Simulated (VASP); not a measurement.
A run of VASP 6.6.1 is set up as follows.

The input INCAR:

```
PREC = Accurate
ENCUT = 600
EDIFF = 1E-6
ISMEAR = 0
SIGMA = 0.2
LREAL = F
LASPH = T
NELM = 120
ALGO = Normal
ISIF = 2
LWAVE = F
LCHARG = T
GGA = PE
LELF = T
LVHAR = T
NBANDS = 17
GGA_COMPAT = F
```

Contents of KPOINTS:

```
regular mesh
0
Gamma
  6 6 5
```

The input POSCAR:

```
BeZnSe
1.0
    3.9950178514      0.0000000000      0.0000000000
    0.0000000000      3.9950178514      0.0000000000
    0.0000000000      0.0000000000      4.0609842002
Be Zn Se
1 1 1
Direct
    0.5000000000      0.5000000000      0.5000000000
    0.0000000000      0.0000000000      0.0000000000
    0.5000000000      0.5000000000      0.0000000000
```

Potentials or basis: VASP PAW PBE potentials, release 64 (Be, Zn, Se).

Launch:

```bash
$ cat potpaw_PBE.64/Be/POTCAR potpaw_PBE.64/Zn/POTCAR potpaw_PBE.64/Se/POTCAR > POTCAR
$ mpirun -np 1 vasp_std > vasp.out
```

(1) Predict the band gap on the k mesh.

(2) Estimate the pressure.

## Answers

(1) zero (bands 10 and 11 overlap by 0.94 eV).

(2) 0.5 GPa.

Timing: the PBE single point behind this (3 atoms in its input) needed 24 s on one MPI rank of Intel Xeon (Emerald Rapids). The host was shared with other jobs, which can slow a run.
